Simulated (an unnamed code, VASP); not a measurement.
# One calculation of Fe2O, two programs

INCAR

```
SYSTEM = Fe2O
  PREC = Accurate
  ENCUT = 600
  EDIFF = 1E-6
  ISMEAR = 0
  SIGMA = 0.1
  LREAL = .FALSE.
  LASPH = .TRUE.
  NELM = 150
  ALGO = Fast
  ISIF = 3
  LWAVE = .FALSE.
  LCHARG = .FALSE.
  ISPIN = 2
  MAGMOM = 2.9 2.9 2.9 2.9 0 0
  LORBIT = 11
  LMAXMIX = 4
  GGA = PE
  IBRION = 2
  NSW = 100
  EDIFFG = -0.01
  KPAR = 4
```

The input KPOINTS:

```
Automatic mesh
0
G
  10 10 10
  0 0 0
```

POSCAR

```
Fe2O
1.0
    4.2664070473      0.0000000000      0.0000000000
    0.0000000000      4.2664070473      0.0000000000
    0.0000000000      0.0000000000      4.2664070473
Fe O
4 2
Direct
    0.2500000000      0.2500000000      0.2500000000
    0.2500000000      0.7500000000      0.7500000000
    0.7500000000      0.7500000000      0.2500000000
    0.7500000000      0.2500000000      0.7500000000
    0.0000000000      0.0000000000      0.0000000000
    0.5000000000      0.5000000000      0.5000000000
```

Input for the unnamed code:

```yaml
crystal:
  lattice:
    - [4.2664070473, 0.0, 0.0]
    - [0.0, 4.2664070473, 0.0]
    - [0.0, 0.0, 4.2664070473]
  atoms:
    - { symbol: Fe, position: [0.25, 0.25, 0.25], spin: 2.9 }
    - { symbol: Fe, position: [0.25, 0.75, 0.75], spin: 2.9 }
    - { symbol: Fe, position: [0.75, 0.75, 0.25], spin: 2.9 }
    - { symbol: Fe, position: [0.75, 0.25, 0.75], spin: 2.9 }
    - { symbol: O, position: [0.0, 0.0, 0.0] }
    - { symbol: O, position: [0.5, 0.5, 0.5] }
basis:
  ecutwfc: 420
kpoints:
  mp_grid: { grid: [10, 10, 10] }
hamiltonian:
  xc: pbe
scf:
  occupations: { method: gaussian, width: 0.1 }
output:
  forces: true
  stress: true
  eigenvalues: true
  populations: true
magnetization:
  spin_polarized: true
relax:
  adjacent_minimum: "off"
  f_tol: 0.01
  max_steps: 80
  cell: { stress_tol: 0.05 }
```

Change from the starting cell: species swapped into the Ag2O type (Pn-3m, No. 224).

Alike in both runs: task relaxation of cell and atoms; functional PBE; k mesh 10 × 10 × 10; occupations gaussian, width 0.1 eV; collinear spin.

|  | VASP | unnamed code |
| --- | --- | --- |
| version | VASP 6.6.1 | unnamed code |
| potentials or method | VASP PAW PBE potentials, release 64 (Fe, O) | scalar-relativistic, plane waves, PAW |
| plane-wave cutoff (eV) | 600 | 420 |
| valence electrons in the cell | 44 | 76 |

|  | VASP | unnamed code | unnamed code less VASP |
| --- | --- | --- | --- |
| gap on the k mesh at the Fermi level, each at its own relaxed structure (eV) | none | none | - |
| net moment per atom (μB) | 1.99 | 1.99 | -0.004 |
| size of the moment on the site where the two differ most (μB) | 2.97 | 2.65 | -0.314 |
| relaxed volume (Å³/atom) | 13.08 | 12.99 | -0.093 |
| relaxed length of the cell vector where the two differ most in proportion (Å) | 4.282 | 4.272 | -0.0102 |

Site moments also hang on the region over which each program counts them. A gap of «none» marks a metal or a gap that the smearing closes. VASP's potentials hold 44 valence electrons a cell and the unnamed code's 76, so a difference there can come from the potentials and not from the codes.

Run times:

|  | unnamed code | VASP |
| --- | --- | --- |
| wall time | 142 s | not given |
| run on | 1 thread | 4 cores (one MPI rank each) |
| processor | Arm Neoverse V2 | virtual AMD Turin |
| launch command | `dft run input.yaml --threads 1 --pin off --max-ram 2048MiB --backend cpu --events-out ev --progress --plain --runs-dir out` | `mpirun -np 4 vasp_std > vasp.out` |

Each run was timed once on a shared host, so it is rough. The unnamed code's time covers its whole relaxation, of 4 steps. The unnamed code was a development build.
